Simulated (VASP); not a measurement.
A run of VASP 6.6.1 is set up as follows.

The input INCAR:

```
ALGO = Normal ; EDIFF = 1E-7
ENCUT = 520 ; GGA = PE
ISIF = 2 ; ISMEAR = -1
LASPH = T ; LCHARG = F
LREAL = Auto ; LWAVE = F
NBANDS = 70 ; NELM = 80
PREC = Accurate ; SIGMA = 0.02
```

The input KPOINTS:

```
k-points
0
Gamma
  1 1 1
```

POSCAR

```
Cl
1.0
    8.4343270000      0.0000000000      0.0000000000
    0.0000000000      8.4343270000      0.0000000000
    0.0000000000      0.0000000000      8.4343270000
Cl
16
Direct
    0.4797300366      0.8662694724      0.8277720321
    0.4309887440      0.8785170411      0.5871482099
    0.0957159949      0.3587482439      0.0624353312
    0.0151997901      0.1437933341      0.1273012061
    0.6111216698      1.0405928060      0.1810814307
    0.5293842650      0.8161765604      0.1940759470
    0.5041658925      0.4761968560      0.1540846116
    0.5198399351      0.4707903784      0.4116392452
   -0.0815477038      0.4847926811      0.4562545417
    0.0548710051      0.6726440651      0.4073116919
    1.0385179517      0.8357868980      0.8500381832
    1.1395337174      0.6120227494      0.8449636823
    0.4892862228      0.2351580630      0.8073791780
    0.5161881914      0.4766355395      0.8036681528
    0.8998346875      0.1314153459      0.8064780984
    0.7862749452      0.0968423444      0.6009489554
```

Potentials or basis: VASP PAW PBE potentials, release 64 (Cl).

The run is started by

```sh
$ cat potpaw_PBE.64/Cl/POTCAR > POTCAR
$ mpirun -np 1 vasp_gam > vasp.out
```

(1) Estimate the pressure.

(2) Estimate the largest force.

Answers

(1) -0.4 GPa.

(2) 1.231 eV/Å.

Caveat: the k points lie up to 0.74 Å⁻¹ apart.

The PBE single point behind this (16 atoms in its input) needed 2.7 min of wall time on one MPI rank of Intel Xeon 8259CL. The host was shared, so the time is rough.
